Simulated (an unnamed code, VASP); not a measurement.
Two plane-wave programs on Na

```xyz
2
Lattice="3.7652 0.0000 0.0000 -1.8826 3.2608 0.0000 0.0000 0.0000 6.1232" Properties=species:S:1:pos:R:3 pbc="T T T"
Na    0.0000    2.1738    1.5308
Na    1.8826    1.0869    4.5924
```

Alike in both runs: functional r2SCAN; k mesh 12 × 12 × 8; occupations gaussian, width 0.1 eV; no spin polarisation.

The unnamed code relaxed the structure, and its values are those at the end. VASP's run is a single point on that final structure, the one shown.

|  | VASP | unnamed code |
| --- | --- | --- |
| version | VASP 6.6.1 | unnamed code |
| potentials or method | VASP PAW PBE potentials, release 64 (Na_pv) | scalar-relativistic, plane waves, PAW |
| plane-wave cutoff (eV) | 520 | 500 |
| valence electrons in the cell | 14 | 18 |

|  | VASP | unnamed code | unnamed code less VASP |
| --- | --- | --- | --- |
| gap on the k mesh at the Fermi level (eV) | none | none | - |
| pressure (GPa) | 0.0 | 0.0 | -0.02 |

VASP's potentials were made for PBE, not for r2SCAN. A gap of «none» marks a metal or a gap that the smearing closes. With one functional, cell and mesh, what is left measures potentials, basis and numerics. VASP's potentials hold 14 valence electrons a cell and the unnamed code's 18, so a difference there can come from the potentials and not from the codes.

How long it took:

- unnamed code: 25 s of wall time on 1 thread of an Intel Xeon 6975P-C (Granite Rapids), started by `dft run input.yaml --threads 1 --pin off --max-ram 2560MiB --backend cpu --events-out ev --progress --plain --runs-dir out`.

Each run was timed once on a host shared with other jobs, which can slow it. The unnamed code's time covers its whole relaxation, of 4 steps. The unnamed code was a development build.
